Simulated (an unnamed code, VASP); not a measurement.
Two plane-wave programs on Si8HO16

```xyz
50
Lattice="9.9640 0.0000 0.0000 0.0000 9.9640 0.0000 0.0000 0.0000 6.9630" Properties=species:S:1:pos:R:3 pbc="T T T"
Si    1.5010    1.5010    0.0000
Si    0.9711    3.9732    1.8384
Si    3.5146    3.5146    3.4815
Si    3.9732    0.9711    5.1246
Si    1.4596    6.3809    6.9368
Si    0.9409    8.8766    1.6647
Si    3.4100    8.3611    3.4512
Si    4.0105    5.9271    5.2786
Si    6.3809    1.4596    0.0262
Si    5.9271    4.0105    1.6844
Si    8.3611    3.4100    3.5118
Si    8.8766    0.9409    5.2983
Si    6.5375    6.5375    0.0000
Si    5.9345    8.9732    1.7817
Si    8.4535    8.4535    3.4815
Si    8.9732    5.9345    5.1813
O     1.2827    0.4199    1.1811
O     1.9500    3.7846    3.1246
O     3.9151    4.3763    4.8024
O     2.9910    1.3703    6.3497
O     3.7846    1.9500    3.8384
O     4.3763    3.9151    2.1606
O     1.3703    2.9910    0.6133
O     0.4199    1.2827    5.7819
O     1.0764    5.4949    1.2818
O     1.8813    8.4633    2.9216
O     3.6785    9.4061    4.6659
O     3.0301    6.1830    6.5542
O     3.6197    6.8544    4.0074
O     4.4023    8.6363    2.1962
O     1.1789    7.9310    0.3667
O     0.5736    6.0041    5.6238
O     6.0041    0.5736    1.3392
O     6.8544    3.6197    2.9556
O     8.6363    4.4023    4.7668
O     7.9310    1.1789    6.5963
O     8.4633    1.8813    4.0414
O     9.4061    3.6785    2.2971
O     6.1830    3.0301    0.4088
O     5.4949    1.0764    5.6812
O     6.2384    5.5424    1.2475
O     6.8965    8.6886    3.0648
O     8.8094    9.3629    4.7855
O     8.0714    6.3570    6.4652
O     8.6886    6.8965    3.8982
O     9.3629    8.8094    2.1775
O     6.3570    8.0714    0.4978
O     5.5424    6.2384    5.7155
H     1.1908    1.2458    3.9800
H     1.2458    1.1908    2.9830
```

Alike in both runs: task single point; functional PBE; dispersion D4; k mesh 1 × 1 × 2; occupations gaussian, width 0.02 eV; no spin polarisation.

```csv
,VASP,unnamed code
version,VASP 6.6.1,unnamed code
potentials or method,"VASP PAW PBE potentials, release 64 (Si, O, H)","scalar-relativistic, plane waves, PAW"
plane-wave cutoff (eV),520,420
valence electrons in the cell,258,258
```

|  | VASP | unnamed code | unnamed code less VASP |
| --- | --- | --- | --- |
| gap on the k mesh at the Fermi level (eV) | 5.47 | 5.47 | -0.001 |
| least direct gap on the mesh (eV) | 5.63 | 5.63 | -0.001 |

The k mesh is coarse, so the values compare programs but aren't converged.

Time and hardware:

|  | VASP | unnamed code |
| --- | --- | --- |
| wall time | not given | 1.5 s |
| run on | 1 core | 8 threads |
| processor | virtual AMD Turin | Intel Xeon 6975P-C (Granite Rapids) |
| launch command | `mpirun -np 1 vasp_std > vasp.out` | `dft run input.yaml --threads 8 --pin off --max-ram 32768MiB --backend cpu --events-out ev --progress --plain --runs-dir out` |

Each time is that of a single run on a shared host, so it is rough. A run may also have computed things that aren't shown. The unnamed code was a development build. These times show the scale of the cost.
